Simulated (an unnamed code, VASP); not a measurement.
# SiSbTe3 in VASP and in the unnamed code

File INCAR:

```
SYSTEM = SiSbTe3
ALGO = Normal
EDIFF = 1E-7
EDIFFG = -0.04
ENCUT = 500
GGA = PE
GGA_COMPAT = .False.
IBRION = 2
ISIF = 3
ISMEAR = 0
LASPH = .True.
LCHARG = .False.
LREAL = .False.
LWAVE = .False.
NELM = 120
NELMIN = 4
NSW = 90
PREC = Accurate
SIGMA = 0.1
```

The input KPOINTS:

```
k-points
0
Gamma
  4 4 4
  0 0 0
```

POSCAR

```
SiSbTe3
1.0
    5.1289166200      0.0000000000      0.0000000000
    0.0000000000      5.1289166200      0.0000000000
    0.0000000000      0.0000000000      5.1289166200
Si Sb Te
1 1 3
Direct
    0.0000000000      0.0000000000      0.0000000000
    0.5000000000      0.5000000000      0.5000000000
    0.0000000000      0.5000000000      0.5000000000
    0.5000000000      0.5000000000      0.0000000000
    0.5000000000      0.0000000000      0.5000000000
```

Input for the unnamed code:

```yaml
crystal:
  lattice:
    - [5.12891662, 0.0, 0.0]
    - [0.0, 5.12891662, 0.0]
    - [0.0, 0.0, 5.12891662]
  atoms:
    - { symbol: Si, position: [0.0, 0.0, 0.0] }
    - { symbol: Sb, position: [0.5, 0.5, 0.5] }
    - { symbol: Te, position: [0.0, 0.5, 0.5] }
    - { symbol: Te, position: [0.5, 0.5, 0.0] }
    - { symbol: Te, position: [0.5, 0.0, 0.5] }
basis:
  ecutwfc: 420
kpoints:
  mp_grid: { grid: [4, 4, 4] }
hamiltonian:
  xc: pbe
scf:
  occupations: { method: gaussian, width: 0.1 }
  lower_state_search: "off"
output:
  forces: true
  stress: true
  eigenvalues: true
relax:
  adjacent_minimum: "off"
  f_tol: 0.04
  max_steps: 70
  cell: { stress_tol: 0.4 }
```

Change from the starting cell: species swapped into the ErRh3C type (Pm-3m, No. 221).

Alike in both runs: task relaxation of cell and atoms; functional PBE; k mesh 4 × 4 × 4; occupations gaussian, width 0.1 eV; no spin polarisation.

|  | VASP | unnamed code |
| --- | --- | --- |
| version | VASP 6.6.1 | unnamed code |
| potentials or method | VASP PAW PBE potentials, release 64 (Si, Sb, Te), cutoff 500 eV | scalar-relativistic, plane waves, PAW |
| valence electrons in the cell | 27 | 67 |

|  | VASP | unnamed code | unnamed code less VASP |
| --- | --- | --- | --- |
| gap on the k mesh at the Fermi level, each at its own relaxed structure (eV) | none | none | - |
| relaxed volume (Å³/atom) | 37.50 | 37.13 | -0.363 |
| relaxed cell length with the largest relative difference (Å) | 5.723 | 5.705 | -0.0185 |

A gap of «none» marks a metal or a gap that the smearing closes. VASP's potentials hold 27 valence electrons a cell and the unnamed code's 67, so a difference there can come from the potentials and not from the codes.

Neither program's run includes spin-orbit coupling. Noted on VASP's run: the volume moved by over 15 %.

Run times:

- unnamed code: 7.1 s of wall time on 1 thread of an AMD EPYC 9R45 (Zen 5), started by `dft run input.yaml --threads 1 --pin off --max-ram 2560MiB --backend cpu --events-out ev --progress --plain --runs-dir out`.

Each run was timed once on a host shared with other jobs, which can slow it. The unnamed code's time covers its whole relaxation, of 6 steps. The unnamed code was a development build.
